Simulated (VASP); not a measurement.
# SiB5 in VASP: a series of runs, part 2 of 2

VASP 6.6.1.

## (4) Single point, PBE

This run uses another cell than the first one, of 7.79 Å³/atom.

The input, INCAR:

```
  PREC = Accurate
  ENCUT = 500
  EDIFF = 1E-6
  ISMEAR = 0
  SIGMA = 0.2
  LREAL = False
  LASPH = True
  NELM = 120
  ALGO = Normal
  ISIF = 2
  LWAVE = False
  LCHARG = True
  GGA = PE
  LELF = True
  LVHAR = True
  NBANDS = 18
  GGA_COMPAT = False
```

The input, KPOINTS:

```
regular mesh
0
Gamma
  4 4 5
```

The input, POSCAR:

```
SiB5
1.0
    4.4085292555      0.0000000000      0.0000000000
   -2.2042646277      3.8178983285      0.0000000000
    0.0000000000      0.0000000000      2.7774608186
Si B
1 5
Direct
    0.0000000000      0.0000000000      0.0000000000
    0.5000000000      0.0000000000      0.5000000000
    0.5000000000      0.5000000000      0.5000000000
    0.0000000000      0.5000000000      0.5000000000
    0.3333333333      0.6666666667      0.0000000000
    0.6666666667      0.3333333333      0.0000000000
```

Potentials or basis: VASP PAW PBE potentials, release 64 (Si, B).

The run is started by

```bash
$ cat potpaw_PBE.64/Si/POTCAR potpaw_PBE.64/B/POTCAR > POTCAR
$ mpirun -np 1 vasp_std > vasp.out
```

OUTCAR:

```text
PREC = Accurate
   ENCUT = 500
   EDIFF = 1E-6
   ISMEAR = 0
   LREAL = False
   LASPH = True
   NELM = 120
   ISIF = 2
   GGA = PE

 ion  position               nearest neighbor table
   1  0.000  0.000  0.000-   5 2.55   6 2.55   5 2.55   6 2.55   6 2.55   5 2.55   4 2.61   4 2.61
                             4 2.61   4 2.61   3 2.61   3 2.61   3 2.61   3 2.61   2 2.61   2 2.61
   2  0.500  0.000  0.500-   5 1.88   6 1.88   5 1.88   6 1.88   1 2.61   1 2.61   1 2.61   1 2.61

   3  0.500  0.500  0.500-   5 1.88   6 1.88   5 1.88   6 1.88   1 2.61   1 2.61   1 2.61   1 2.61

   4  0.000  0.500  0.500-   5 1.88   6 1.88   5 1.88   6 1.88   1 2.61   1 2.61   1 2.61   1 2.61

   5  0.333  0.667  0.000-   2 1.88   2 1.88   4 1.88   4 1.88   3 1.88   3 1.88   1 2.55   1 2.55
                             1 2.55
   6  0.667  0.333  0.000-   2 1.88   2 1.88   4 1.88   4 1.88   3 1.88   3 1.88   1 2.55   1 2.55
                             1 2.55

  LATTYP: Found a hexagonal cell.
 ALAT       =     4.4085292555
 C/A-ratio  =     0.6300198224

  Lattice vectors:

 A1 = (   4.4085292555,   0.0000000000,   0.0000000000)
 A2 = (  -2.2042646277,   3.8178983285,   0.0000000000)
 A3 = (   0.0000000000,   0.0000000000,   2.7774608186)

[... 174 lines left out ...]
 Fermi energy:         9.2513816589

 k-point     1 :       0.0000    0.0000    0.0000
  band No.  band energies     occupation
      1      -7.5135      2.00000
      2      -1.0329      2.00000
      3       1.1110      2.00000
      4       1.1110      2.00000
      5       1.8013      2.00000
      6       1.8013      2.00000
[... 229 lines left out ...]
      5       0.8792      2.00000
      6       3.0436      2.00000
[... 10 lines left out ...]
     17      15.1265      0.00000
     18      15.6580      0.00000

------------------------ aborting loop because EDIFF is reached ----------------------------------------

  FORCE on cell =-STRESS in cart. coord.  units (eV):
  Direction    XX          YY          ZZ          XY          YZ          ZX
  --------------------------------------------------------------------------------------
  -------------------------------------------------------------------------------------
  Total       -0.0823748     -0.0823748      0.0798558     -0.0000000     -0.0000000     -0.0000000
  in kB       -2.8231828     -2.8231828      2.7368488     -0.0000000     -0.0000000     -0.0000000
  external PRESSURE =      -0.9698389 kB  Pullay stress =       0.0000000 kB

 VOLUME and BASIS-vectors are now :
 -----------------------------------------------------------------------------
  energy-cutoff  :      500.00
  volume of cell :       46.75
      direct lattice vectors                 reciprocal lattice vectors
     4.408529256  0.000000000  0.000000000     0.226833019  0.130962105  0.000000000
    -2.204264628  3.817898329  0.000000000     0.000000000  0.261924209  0.000000000
     0.000000000  0.000000000  2.777460819     0.000000000  0.000000000  0.360041083

 POSITION                                       TOTAL-FORCE (eV/Angst)
 -----------------------------------------------------------------------------------
      0.00000      0.00000      0.00000        -0.000000      0.000000      0.000000
      2.20426      0.00000      1.38873         0.000000      0.000000      0.000000
      1.10213      1.90895      1.38873         0.000000      0.000000      0.000000
     -1.10213      1.90895      1.38873        -0.000000      0.000000      0.000000
     -0.00000      2.54527      0.00000         0.000000      0.000000      0.000000
      2.20426      1.27263      0.00000        -0.000000     -0.000000      0.000000
 -----------------------------------------------------------------------------------
    total drift:                               -0.000000      0.000000     -0.000000

  FREE ENERGIE OF THE ION-ELECTRON SYSTEM (eV)
  ---------------------------------------------------
  free  energy   TOTEN  =       -31.6351345998 eV

  energy  without entropy=      -31.6002721248  energy(sigma->0) =      -31.61770336
```

OSZICAR:

```text
N       E                     dE             d eps       ncg     rms          rms(c)
DAV:   1     0.274902354884E+02    0.27490E+02   -0.79828E+03   432   0.873E+02
DAV:   2    -0.311001155527E+02   -0.58590E+02   -0.54972E+02   558   0.170E+02
DAV:   3    -0.329464874473E+02   -0.18464E+01   -0.18291E+01   614   0.255E+01
DAV:   4    -0.329560130654E+02   -0.95256E-02   -0.95087E-02   558   0.188E+00
DAV:   5    -0.329560680495E+02   -0.54984E-04   -0.54969E-04   576   0.134E-01    0.591E+00
DAV:   6    -0.316547877870E+02    0.13013E+01   -0.24998E+00   524   0.789E+00    0.282E+00
DAV:   7    -0.316402125667E+02    0.14575E-01   -0.23952E-01   560   0.268E+00    0.140E+00
DAV:   8    -0.316355806987E+02    0.46319E-02   -0.11275E-02   526   0.597E-01    0.276E-01
DAV:   9    -0.316351451970E+02    0.43550E-03   -0.13573E-03   564   0.204E-01    0.531E-02
DAV:  10    -0.316351355658E+02    0.96312E-05   -0.11062E-04   564   0.678E-02    0.326E-02
DAV:  11    -0.316351345998E+02    0.96597E-06   -0.61403E-06   544   0.146E-02
   1 F= -.31635135E+02 E0= -.31617703E+02  d E =-.348625E-01
```

stdout:

```text
POSCAR found type information on POSCAR SiB
 POSCAR found :  2 types and       6 ions
 scaLAPACK will be used
 LDA part: xc-table for (Slater+PW92), standard interpolation
 POSCAR, INCAR and KPOINTS ok, starting setup
 FFT: planning ... GRIDC
 FFT: planning ... GRID_SOFT
 FFT: planning ... GRID
 WAVECAR not read
 entering main loop
```

Run time: 6.2 s. Hardware: 1 thread of Intel Xeon Platinum 8375C at 2.90GHz (Ice Lake), shared host; peak memory 0.14 GiB.

What came out:

```
Free energy            : -31.6351 eV
Pressure               : -0.1 GPa
Band gap on the k mesh : zero (an odd number of electrons rules out a gap without spin polarisation)
```

Caveat: the k points lie up to 0.45 Å⁻¹ apart, too coarse for converged energies and pressures of a metal.

## (5) Summary

```csv
cell,k mesh,gap on the mesh (eV),pressure (GPa)
"a = 2.929, b = 2.929, c = 6.196 Å, angles 90.0, 90.0, 120.0°, 6 atoms, atomic positions A",5 × 5 × 3,none,0.4
"a = 3.555, b = 3.555, c = 4.512 Å, angles 90.0, 90.0, 120.0°, 6 atoms, atomic positions B",5 × 5 × 3,none,-0.2
"a = 4.409, b = 4.409, c = 2.777 Å, angles 90.0, 90.0, 120.0°, 6 atoms, atomic positions C",4 × 4 × 5,none,-0.1
```

Alike in all rows: task single point; level PBE; potentials or basis VASP PAW PBE potentials, release 64 (Si, B); no spin polarisation; cutoff (eV) 500; smearing gaussian 0.2 eV.

Caveats: all runs use coarse meshes.

Absolute energies hang on the potentials; compare differences alone.
